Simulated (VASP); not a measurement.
# Pb (Fd-3m) in VASP: a series of runs, part 2 of 2

VASP 6.6.1. The steps go on from the part before.

## Step 3: Relaxation of cell and atoms, PBE, target pressure 20 GPa, at which the enthalpy is minimised

File INCAR:

```
ALGO     = Normal         # electronic algorithm
EDIFF    = 1E-6           # SCF threshold, eV
EDIFFG   = -0.03          # ionic threshold
ENCUT    = 600            # plane-wave cutoff, eV
GGA      = PE             # functional
IBRION   = 2              # ionic algorithm
ISIF     = 3              # what is computed and relaxed
ISMEAR   = -1             # smearing method
LASPH    = True           # aspherical terms in the spheres
LCHARG   = False          # write CHGCAR
LREAL    = False          # projectors in reciprocal space
LWAVE    = False          # write WAVECAR
NELM     = 80             # most SCF steps
NSW      = 60             # ionic steps
PREC     = Accurate       # precision mode
PSTRESS  = 200.0        
SIGMA    = 0.05           # smearing width, eV
```

File KPOINTS:

```
k-points
0
Gamma
  11 11 11
```

File POSCAR:

```
Pb
1.0
    0.0000000000      3.4050000000      3.4050000000
    3.4050000000      0.0000000000      3.4050000000
    3.4050000000      3.4050000000      0.0000000000
Pb
2
Direct
    0.0000000000      0.0000000000      0.0000000000
    0.2500000000      0.2500000000      0.2500000000
```

Potentials or basis: VASP PAW PBE potentials, release 64 (Pb_d).

Command:

```console
$ cat potpaw_PBE.64/Pb_d/POTCAR > POTCAR
$ mpirun -np 1 vasp_std > vasp.out
```

OUTCAR:

```text
EDIFF = 1E-6
   EDIFFG = -0.03
   ENCUT = 600
   GGA = PE
   IBRION = 2
   ISIF = 3
   ISMEAR = -1
   LASPH = True
   LREAL = False
   NELM = 80
   NSW = 60
   PREC = Accurate
   PSTRESS = 200.0

 ion  position               nearest neighbor table
   1  0.000  0.000  0.000-   2 2.95   2 2.95   2 2.95   2 2.95
   2  0.250  0.250  0.250-   1 2.95   1 2.95   1 2.95   1 2.95

  LATTYP: Found a face centered cubic cell.
 ALAT       =     6.8100000000

  Lattice vectors:

 A1 = (   0.0000000000,   3.4050000000,   3.4050000000)
 A2 = (   3.4050000000,   0.0000000000,   3.4050000000)
 A3 = (   3.4050000000,   3.4050000000,   0.0000000000)

Analysis of symmetry for initial positions (statically):
=====================================================================
 Subroutine PRICEL returns:
 Original cell was already a primitive cell.

 Routine SETGRP: Setting up the symmetry group for a
 face centered cubic supercell.

 Subroutine GETGRP returns: Found 48 space group operations
 (whereof 24 operations were pure point group operations)
 out of a pool of 48 trial point group operations.

The static configuration has the point symmetry T_d .
 The point group associated with its full space group is O_h .

[... 128 lines left out ...]
   ISMEAR =    -1;   SIGMA  =   0.05  broadening in eV -4-tet -1-fermi 0-gaus
   EFERMI_NEDOS =   21; number of points for ismear=-14 and -15
   IALGO  =     38    algorithm
   IMIX   =      4    mixing-type and parameters
     AMIX     =   0.40;   BMIX     =  1.00
     AMIX_MAG =   1.60;   BMIX_MAG =  1.00
  volume/ion in A,a.u.               =      39.48       266.41
  Fermi-wavevector in a.u.,A,eV,Ry     =   1.158778  2.189774 18.269460  1.342767
  Thomas-Fermi vector in A             =   2.295377
   LORBIT       =      0    0 simple, 1 ext, 2 COOP (PROOUT), +10 PAW based schemes
   GGA     = PE    functional components
   LHFCALC =     F    Hartree Fock is set to
   AEXX    =    0.0000 exact exchange contribution
   IVDW    =     0    specifies the selected vdW correction
   LEPSILON=     F    determine dielectric tensor
   LRPA    =     F    only Hartree local field effects (RPA)
 conjugate gradient relaxation of ions
 non-spin polarized calculation
  energy-cutoff  :      600.00
  volume of cell :       78.96
 maximum number of plane-waves:      2685
   NGX = 19   NGY = 19   NGZ = 19

--------------------------------------- Ionic step        1  -------------------------------------------

 number of electron      28.0000003 magnetization

 Free energy of the ion-electron system (eV)
  ---------------------------------------------------
  ext. energy  EPLUGINS =         0.00000000
  ---------------------------------------------------
  free energy    TOTEN  =        -6.51796892 eV

  energy without entropy =       -6.51338805  energy(sigma->0) =       -6.51567848

 E-fermi :   4.6299     XC(G=0):  -8.5549

 val. band max:        4.6097428033   @ k =   0.0909   0.0909   0.0000
 cond. band min:       4.6969383275   @ k =  -0.4545   0.0909   0.0000
 fundamental gap:      0.0871955242
 Fermi energy:         4.6298618797
[... 1168 lines left out ...]
--------------------------------------- Ionic step        5  -------------------------------------------

 number of electron      28.0000003 magnetization

 Free energy of the ion-electron system (eV)
  ---------------------------------------------------
  ext. energy  EPLUGINS =         0.00000000
  ---------------------------------------------------
  free energy    TOTEN  =        -5.45718836 eV

  energy without entropy =       -5.45624472  energy(sigma->0) =       -5.45671654

 E-fermi :   7.2910     XC(G=0):  -9.6449

 val. band max:        7.2119387823   @ k =   0.1818   0.0000   0.0000
 cond. band min:       7.5108698433   @ k =  -0.0909   0.0909   0.0000
 fundamental gap:      0.2989310611
 Fermi energy:         7.2910245907
[... 537 lines left out ...]
  energy  without entropy=       -5.4562447200  energy(sigma->0) =       -5.45671654

  enthalpy is  TOTEN    =         2.3129681059 eV   P V=        7.7701564692

 reached required accuracy - stopping structural energy minimisation
```

CONTCAR:

```text
Pb
   1.00000000000000
    -0.0000000000000000    3.1455272495541537    3.1455272495541537
     3.1455272495541537   -0.0000000000000000    3.1455272495541537
     3.1455272495541537    3.1455272495541537   -0.0000000000000000
  Pb
     2
Direct
     0.0000000000000000    0.0000000000000000    0.0000000000000000
     0.2500000000000000    0.2500000000000000    0.2500000000000000

  0.00000000E+00  0.00000000E+00  0.00000000E+00
  0.00000000E+00  0.00000000E+00  0.00000000E+00
```

It took 7.7 min on 1 thread of Intel Xeon 6975P-C (Granite Rapids), shared host; peak memory 0.29 GiB.

What came out:

* Free energy: -5.4572 eV
* Relaxed volume: 31.12 Å³/atom
* Relaxed cell: a = 4.448 Å, b = 4.448 Å, c = 4.448 Å, α = 60.00°, β = 60.00°, γ = 60.00°
* Space group after relaxing (to 0.1 Å): Fd-3m (No. 227)
* Energy change on relaxing (the run minimises the enthalpy): +530.4 meV/atom
* Ionic steps: 5
* Pressure after relaxing: 20.1 GPa
* Band gap on the k mesh: zero (bands 14 and 15 overlap by 1.29 eV)

The path:
| step | energy change (eV) | largest force (eV/Å) | pressure (GPa) | volume (Å³) |
| --- | --- | --- | --- | --- |
| 1 | 0.0000 | 0.0000 | 3.51 | 78.96 |
| 2 | 8.5218 | 0.0000 | 123.99 | 41.04 |
| 3 | 0.8491 | 0.0000 | 17.18 | 64.07 |
| 4 | 0.9693 | 0.0000 | 18.80 | 63.00 |
| 5 | 1.0608 | 0.0000 | 20.07 | 62.25 |

Final structure:
```
Pb
1.0
     0.00000    3.14553    3.14553
     3.14553    0.00000    3.14553
     3.14553    3.14553    0.00000
Pb
2
Direct
  0.00000 0.00000 0.00000
  0.25000 0.25000 0.25000
```

Caveat: the cell is relaxed towards a set pressure, so the run minimises the enthalpy, not the energy; the volume moved by over 15 % at a fixed basis, so the end points are rough; spin-orbit coupling is left out, which moves the levels of the heavy elements.

## Step 4: Relaxation of cell and atoms, PBE, target pressure 40 GPa, at which the enthalpy is minimised

File INCAR:

```
SYSTEM = Pb
PREC = Accurate
ENCUT = 600
EDIFF = 1E-6
ISMEAR = -1
SIGMA = 0.05
LREAL = .FALSE.
LASPH = .TRUE.
NELM = 100
ALGO = Normal
ISIF = 3
LWAVE = .FALSE.
LCHARG = .FALSE.
GGA = PE
IBRION = 2
NSW = 60
EDIFFG = -0.03
PSTRESS = 400.0
```

File KPOINTS:

```
Automatic mesh
0
G
  11 11 11
  0 0 0
```

POSCAR is that of step 3.

Command:

```console
$ cat potpaw_PBE.64/Pb_d/POTCAR > POTCAR
$ mpirun -np 1 vasp_std > vasp.out
```

Run time: 14 min. Hardware: 1 thread of Intel Xeon 6975P-C (Granite Rapids), shared host; peak memory 0.33 GiB.

The run converged. Its results:

```
Free energy                                                : -3.9799 eV
Relaxed volume                                             : 27.03 Å³/atom
Relaxed cell                                               : a = 4.244 Å, b = 4.244 Å, c = 4.244 Å, α = 60.00°, β = 60.00°, γ = 60.00°
Space group after relaxing (to 0.1 Å)                      : Fd-3m (No. 227)
Energy change on relaxing (the run minimises the enthalpy) : +1269.0 meV/atom
Ionic steps                                                : 9
Pressure after relaxing                                    : 40.0 GPa
Band gap on the k mesh                                     : zero (bands 14 and 15 overlap by 1.16 eV)
```

Step by step:
| step | energy change (eV) | largest force (eV/Å) | pressure (GPa) | volume (Å³) |
| --- | --- | --- | --- | --- |
| 1 | 0.0000 | 0.0000 | 3.51 | 78.96 |
| 2 | 136.8807 | 0.0000 | 2829.91 | 14.34 |
| 3 | 0.5735 | 0.0000 | 13.27 | 67.00 |
| 4 | 0.9012 | 0.0000 | 17.87 | 63.59 |
| 5 | 2.9666 | 0.0000 | 45.74 | 52.46 |
| 6 | 2.4747 | 0.0000 | 39.16 | 54.32 |
| 7 | 2.5821 | 0.0000 | 40.60 | 53.89 |
| 8 | 2.4168 | 0.0000 | 38.40 | 54.56 |
| 9 | 2.5381 | 0.0000 | 40.00 | 54.07 |

Final structure:
```yaml
crystal:
  lattice:
    - [0.00000, 3.00125, 3.00125]
    - [3.00125, 0.00000, 3.00125]
    - [3.00125, 3.00125, 0.00000]
  atoms:
    - { symbol: Pb, position: [0.00000, 0.00000, 0.00000] }
    - { symbol: Pb, position: [0.25000, 0.25000, 0.25000] }
```

Levels at points of the mesh, in eV from the Fermi level:
| k point | band 11 | band 12 | band 13 | band 14 | band 15 | band 16 | band 17 | band 18 |
| --- | --- | --- | --- | --- | --- | --- | --- | --- |
| (0.00, 0.00, 0.00) | -14.61 | -1.58 | 0.48 | 0.48 | 0.48 | 2.41 | 2.41 | 2.41 |

Caveat: the cell is relaxed towards a set pressure, so the run minimises the enthalpy, not the energy; the volume moved by over 15 % at a fixed basis, so the end points are rough; spin-orbit coupling is left out, which moves the levels of the heavy elements.

## Step 5: Summary

```tsv
cell	gap on the mesh (eV)	pressure (GPa)
relaxed	none	0.0
relaxed to 20 GPa	none	20.1
relaxed to 40 GPa	none	40.0
```

Alike in all rows: task relaxation of cell and atoms; level PBE; potentials or basis VASP PAW PBE potentials, release 64 (Pb_d); no spin polarisation; k mesh 11 × 11 × 11; cutoff (eV) 600; smearing fermi-dirac 0.05 eV.

Caveats: spin-orbit coupling is left out, which moves the levels of the heavy elements; the cell is relaxed towards a set pressure, so the run minimises the enthalpy, not the energy (at least some runs); the volume moved by over 15 % at a fixed basis, so the end points are rough (at least some runs).

Absolute energies hang on the potentials; compare differences alone.

The gap in the log of VASP goes by the Fermi energy; the results here count the filled bands.